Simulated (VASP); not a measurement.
The system is MgSn2N2.

```
Mg Sn N
1.0
     3.36055    0.00000    0.00000
     0.00000    3.36055    0.00000
     0.00000    0.00000    8.18839
Mg Sn N
1 2 2
Cartesian
  1.6803 1.6803 0.0000
  0.0000 0.0000 5.6675
  0.0000 0.0000 2.5209
  0.0000 1.6803 1.2504
  1.6803 0.0000 6.9380
```

```yaml
Program: VASP 6.6.1
Task: relaxation of cell and atoms
Functional: RPBE
Potentials_or_basis: VASP PAW PBE potentials, release 64 (Mg, Sn_d, N)
Cutoff: 600 eV
k_mesh: 3 × 3 × 2
Occupations: gaussian, width 0.01 eV
Spin: no spin polarisation
```

At the start: pressure 3.6 GPa; volume 18.49 Å³/atom.

Where does the relaxation end?

Over 20 steps the energy falls by 70.2 meV/atom and the volume is 22.64 Å³/atom (+22.4 %); space group P-4m2 (No. 115, to 0.1 Å) before and after.

Step by step:
```csv
step,energy change (eV),largest force (eV/Å),pressure (GPa),volume (Å³)
1,0.0000,0.3189,3.60,92.47
2,-0.0758,0.8504,-0.56,98.15
3,-0.0762,0.8843,-0.82,98.57
4,-0.1454,0.4484,-0.78,100.73
5,-0.1734,0.6987,-0.67,102.86
6,-0.2453,0.4270,-0.23,102.93
7,-0.3005,0.2023,0.67,102.95
8,-0.3018,0.2399,0.89,102.94
9,-0.3275,0.1755,0.42,105.86
10,-0.3456,0.0975,-0.07,110.14
11,-0.3483,0.0688,-0.26,112.08
12,-0.3485,0.0665,-0.31,112.61
13,-0.3486,0.1530,0.63,112.30
14,-0.3501,0.1005,0.16,112.45
15,-0.3503,0.1226,0.06,113.05
16,-0.3510,0.0182,0.10,112.77
17,-0.3511,0.0261,-0.10,113.31
18,-0.3512,0.0233,-0.04,113.16
19,-0.3511,0.0410,0.05,113.20
20,-0.3512,0.0084,-0.01,113.18
```

Final structure:
```yaml
crystal:
  lattice:
    - [3.38574, 0.00000, 0.00000]
    - [0.00000, 3.38574, 0.00000]
    - [0.00000, 0.00000, 9.87324]
  atoms:
    - { symbol: Mg, position: [0.50000, 0.50000, 0.00000] }
    - { symbol: Sn, position: [0.00000, 0.00000, 0.74213] }
    - { symbol: Sn, position: [0.00000, 0.00000, 0.25787] }
    - { symbol: N, position: [0.00000, 0.50000, 0.12636] }
    - { symbol: N, position: [0.50000, 0.00000, 0.87364] }
```

Caveat: the k points lie up to 0.62 Å⁻¹ apart in the final cell; the volume moved by over 15 % at a fixed basis, so the end points are rough; the PAW data sets were made with another functional, which shifts forces and pressure a little.

Timing: the RPBE cell relaxation behind this (5 atoms in its input) took 8.9 min of wall time on one MPI rank of Intel Xeon 8481C. Launch command: `mpirun -np 1 vasp_std > vasp.out`. The host was shared with other jobs.
